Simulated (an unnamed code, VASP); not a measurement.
# One calculation of CuO2, two programs

```
CELL_PARAMETERS angstrom
2.29543 0.00000 0.00000
0.00000 6.19112 0.00000
0.00000 0.00000 7.95714
ATOMIC_POSITIONS crystal
Cu 0.00000 0.50000 0.00000
O 0.00000 0.50000 0.42326
O 0.00000 0.50000 0.57674
```

Alike in both runs: functional PBE; k mesh 18 × 8 × 6; occupations gaussian, width 0.1 eV; no spin polarisation.

The unnamed code relaxed the structure, and its values are those at the end. VASP's run is a single point on that final structure, the one shown.

|  | VASP | unnamed code |
| --- | --- | --- |
| version | VASP 6.6.1 | unnamed code |
| potentials or method | VASP PAW PBE potentials, release 64 (Cu, O) | scalar-relativistic, plane waves, PAW |
| plane-wave cutoff (eV) | 520 | 420 |
| valence electrons in the cell | 23 | 31 |

|  | VASP | unnamed code | unnamed code less VASP |
| --- | --- | --- | --- |
| gap on the k mesh at the Fermi level (eV) | none | none | - |
| pressure (GPa) | 0.5 | 0.0 | -0.54 |
| rms of the force components (eV/Å) | 0.538 | 0.000 | -0.5381 |

A gap of «none» marks a metal or a gap that the smearing closes. With one functional, cell and mesh, what is left measures potentials, basis and numerics. VASP's potentials hold 23 valence electrons a cell and the unnamed code's 31, so a difference there can come from the potentials and not from the codes. The unnamed code's warnings: xc potential rough in thin density.

Noted on VASP's run: the standard files for N, O and F lose accuracy on very short bonds.

Run times:

|  | unnamed code | VASP |
| --- | --- | --- |
| wall time | 271 s | not given |
| run on | 1 thread | 1 core |
| processor | Intel Xeon 6975P-C (Granite Rapids) | Intel Xeon Platinum 8375C (Ice Lake) |
| launch command | `dft run input.yaml --threads 1 --pin off --max-ram 2560MiB --backend cpu --events-out ev --progress --plain --runs-dir out` | `mpirun -np 1 vasp_std > vasp.out` |

Each run was timed once on a shared host, so it is rough. The unnamed code's time covers its whole relaxation, of 22 steps. The unnamed code was a development build. These times show the scale of the cost.
